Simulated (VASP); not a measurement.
SiC: single point with PBE

SiC:

```xyz
4
Lattice="3.0918 0.0000 0.0000 -1.5459 2.6775 0.0000 0.0000 0.0000 5.0740" Properties=species:S:1:pos:R:3 pbc="T T T"
Si    0.0000    1.7850    0.0232
Si    1.5459    0.8925    2.5602
C    -0.0707    1.7143    2.0303
C     1.5459    0.8925    4.4674
```

This cell differs from its parent crystal: atom 3 (C) moved by (-0.100, +0.100) A along [1 1 0] and z.

```yaml
Program: VASP 6.6.1
Task: single point
Functional: PBE
Potentials_or_basis: VASP PAW PBE potentials, release 64 (Si, C)
Cutoff: 520 eV
k_mesh: 12 × 12 × 6
Occupations: gaussian, width 0.05 eV
Spin: no spin polarisation
Dipole_correction: no
Further_INCAR_settings: ALGO = Normal; EDIFF = 1e-07; NBANDS = 16
```

```json
{
 "Pressure": "1.5 GPa",
 "Largest force": "3.347 eV/Å",
 "Band gap on the k mesh": "2.29 eV (least direct gap 3.95 eV)"
}
```

Forces on the atoms (eV/Å):
```
Si  -0.170 -0.166  0.576
Si  -1.759 -1.433  1.028
C    1.942  1.607 -2.201
C   -0.013 -0.008  0.596
```

Stress tensor (GPa, compression positive):
```
 6.39  3.67 -2.02
 3.67 -0.18 -1.44
-2.02 -1.44 -1.74
```

Levels at points of the mesh, in eV from the valence-band top:
| k point | band 6 | band 7 | band 8 | band 9 | band 10 | band 11 |
| --- | --- | --- | --- | --- | --- | --- |
| (0.00, 0.00, 0.00) | -0.40 | -0.23 | 0.00 | 4.45 | 5.70 | 6.34 |
| (0.50, 0.00, 0.00) | -3.50 | -3.46 | -1.41 | 2.54 | 4.44 | 6.76 |
| (0.00, 0.50, 0.00) | -3.66 | -3.07 | -1.61 | 2.46 | 3.86 | 6.35 |
| (0.50, 0.50, 0.00) | -3.59 | -3.17 | -1.56 | 2.48 | 4.01 | 6.41 |
| (0.00, 0.00, 0.50) | -0.91 | -0.86 | -0.74 | 5.37 | 5.61 | 6.59 |
| (0.50, 0.00, 0.50) | -2.50 | -2.43 | -2.13 | 2.98 | 3.02 | 4.72 |
| (0.00, 0.50, 0.50) | -2.59 | -2.52 | -2.25 | 3.09 | 3.12 | 4.63 |
| (0.50, 0.50, 0.50) | -2.59 | -2.47 | -2.18 | 3.05 | 3.08 | 4.65 |

It took 2.9 min on 1 thread of Intel(R) Xeon(R) Platinum 8488C (Sapphire Rapids), on a shared host, peak memory 0.34 GiB.

Caveat: the cell differs from its parent crystal (atom 3 (C) moved by (-0.100, +0.100) A along [1 1 0] and z); the stress differs along the axes, from -2 to 6 GPa; forces of over 1 eV/Å act on the atoms, so gaps and moduli don't describe the material at rest. A k mesh can miss the band edges.
